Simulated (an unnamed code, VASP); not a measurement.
**BaTiO3 in VASP and in the unnamed code**

The input INCAR:

```
SYSTEM = BaTiO3
PREC = Accurate
ENCUT = 520
EDIFF = 1E-6
ISMEAR = -1
SIGMA = 0.02
LREAL = .FALSE.
LASPH = .TRUE.
NELM = 100
ALGO = Normal
ISIF = 2
LWAVE = .FALSE.
LCHARG = .FALSE.
GGA = PE
IBRION = 2
NSW = 80
EDIFFG = -0.02
```

File KPOINTS:

```
Automatic mesh
0
G
  8 8 8
  0 0 0
```

The input POSCAR:

```
BaTiO3
1.0
    2.7699434315      1.5992275858      2.2704180834
   -2.7699434315      1.5992275858      2.2704180834
    0.0000000000     -3.1984551716      2.2704180834
Ba Ti O
1 1 3
Direct
   -0.0019543295     -0.0019543295     -0.0019543295
    0.4863644942      0.4863644942      0.4863644942
    0.5100996181      0.5100996181      0.0166905991
    0.0166905991      0.5100996181      0.5100996181
    0.5100996181      0.0166905991      0.5100996181
```

Input for the unnamed code:

```yaml
crystal:
  lattice:
    - [2.7699434315, 1.5992275858, 2.2704180834]
    - [-2.7699434315, 1.5992275858, 2.2704180834]
    - [0.0, -3.1984551716, 2.2704180834]
  atoms:
    - { symbol: Ba, position: [-0.0019543295, -0.0019543295, -0.0019543295] }
    - { symbol: Ti, position: [0.4863644942, 0.4863644942, 0.4863644942] }
    - { symbol: O, position: [0.5100996181, 0.5100996181, 0.0166905991] }
    - { symbol: O, position: [0.0166905991, 0.5100996181, 0.5100996181] }
    - { symbol: O, position: [0.5100996181, 0.0166905991, 0.5100996181] }
kpoints:
  mp_grid: { grid: [8, 8, 8] }
scf:
  occupations: { method: fermi_dirac, width: 0.02 }
hamiltonian:
  xc: pbe
  pseudopotentials: { kind: paw }
output:
  forces: true
  stress: true
  populations: true
  efg:
    quadrupole_moments_barn: { Ba: 0.236, Ti: 0.247, O: -0.02558 }
    contact_densities: true
  write_density: true
  write_potential: true
  elf: true
  volumetric_format: npy
relax:
  f_tol: 0.02
  max_steps: 60
```

Change from the starting cell: volume scaled by 0.94, ions relaxed.

Alike in both runs: task relaxation of the atoms; functional PBE; k mesh 8 × 8 × 8; occupations fermi-dirac, width 0.02 eV; no spin polarisation.

```csv
,VASP,unnamed code
version,VASP 6.6.1,unnamed code
potentials or method,"VASP PAW PBE potentials, release 64 (Ba_sv, Ti_sv, O)","plane-wave PAW, scalar-relativistic"
plane-wave cutoff (eV),520,420
valence electrons in the cell,40,40
```

```csv
,VASP,unnamed code,unnamed code less VASP
"gap on the k mesh at the Fermi level, each at its own relaxed structure (eV)",1.89,1.99,+0.103
```

The unnamed code's warnings: stress scf threshold loose.

Neither program's run includes spin-orbit coupling.

Cost of the runs:

- unnamed code: 42 s of wall time on 1 thread of an Intel Xeon Platinum 8488C (Sapphire Rapids), started by `dft run input.yaml --threads 1 --pin off --max-ram 3072MiB --backend cpu --events-out ev --progress --plain --runs-dir out`.

Each run was timed once on a host shared with other jobs, which can slow it. The unnamed code's time covers its whole relaxation, of 6 steps. The unnamed code was a development build.
